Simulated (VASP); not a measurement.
MgSnN:

```xyz
6
Lattice="-3.1849 0.0497 -0.0029 -0.0045 0.0050 -4.7137 0.0994 -6.2830 0.0066" Properties=species:S:1:pos:R:3 pbc="T T T"
Mg    0.0466   -3.1555    0.0823
Mg    0.0307    0.0259   -0.0472
Sn   -1.4944   -4.6721   -2.3844
Sn   -1.6161   -1.5159   -2.3381
N    -1.4830   -4.7000   -0.0553
N    -1.6098   -1.5855    0.0395
```

```yaml
Program: VASP 6.6.1
Task: relaxation of cell and atoms
Functional: PBE
Potentials_or_basis: VASP PAW PBE potentials, release 64 (Mg, Sn_d, N)
Cutoff: 600 eV
k_mesh: 8 × 4 × 4
Occupations: gaussian, width 0.2 eV
Spin: no spin polarisation
```

At the start: pressure -1.2 GPa; volume 15.72 Å³/atom.

Problem. Where does the relaxation end?

Solution. Over 12 steps the energy falls by 18.5 meV/atom and the volume is 15.48 Å³/atom (-1.5 %); space group P1 (No. 1, to 0.1 Å) before, P4/mmm (No. 123, to 0.1 Å).

Step by step:
| step | energy change (eV) | largest force (eV/Å) | pressure (GPa) | volume (Å³) |
| --- | --- | --- | --- | --- |
| 1 | 0.0000 | 0.3719 | -1.18 | 94.30 |
| 2 | -0.0750 | 0.2844 | 0.23 | 92.70 |
| 3 | -0.0824 | 0.2561 | 0.93 | 92.05 |
| 4 | -0.0978 | 0.1764 | -0.12 | 93.03 |
| 5 | -0.0998 | 0.1392 | -0.55 | 93.52 |
| 6 | -0.1061 | 0.0954 | -0.11 | 93.00 |
| 7 | -0.1076 | 0.0892 | 0.24 | 92.63 |
| 8 | -0.1098 | 0.0456 | -0.01 | 92.90 |
| 9 | -0.1101 | 0.0383 | -0.18 | 93.06 |
| 10 | -0.1107 | 0.0280 | 0.02 | 92.84 |
| 11 | -0.1107 | 0.0317 | 0.02 | 92.85 |
| 12 | -0.1110 | 0.0228 | -0.01 | 92.85 |

Final structure:
```yaml
crystal:
  lattice:
    - [-3.10922, 0.00134, -0.00040]
    - [-0.00053, 0.00001, -4.80413]
    - [0.00173, -6.21633, 0.00007]
  atoms:
    - { symbol: Mg, position: [0.99938, 0.00017, 0.50016] }
    - { symbol: Mg, position: [0.00021, 0.99887, 0.00001] }
    - { symbol: Sn, position: [0.49712, 0.49729, 0.74970] }
    - { symbol: Sn, position: [0.50344, 0.50105, 0.24969] }
    - { symbol: N, position: [0.49910, 0.00531, 0.75022] }
    - { symbol: N, position: [0.50074, 0.99732, 0.25021] }
```

Timing: the PBE cell relaxation behind this (6 atoms in its input) took 10 min on one MPI rank of AMD EPYC 9R45 (Zen 5). The command was `mpirun -np 1 vasp_std > vasp.out`. The host was shared, so the time is rough.
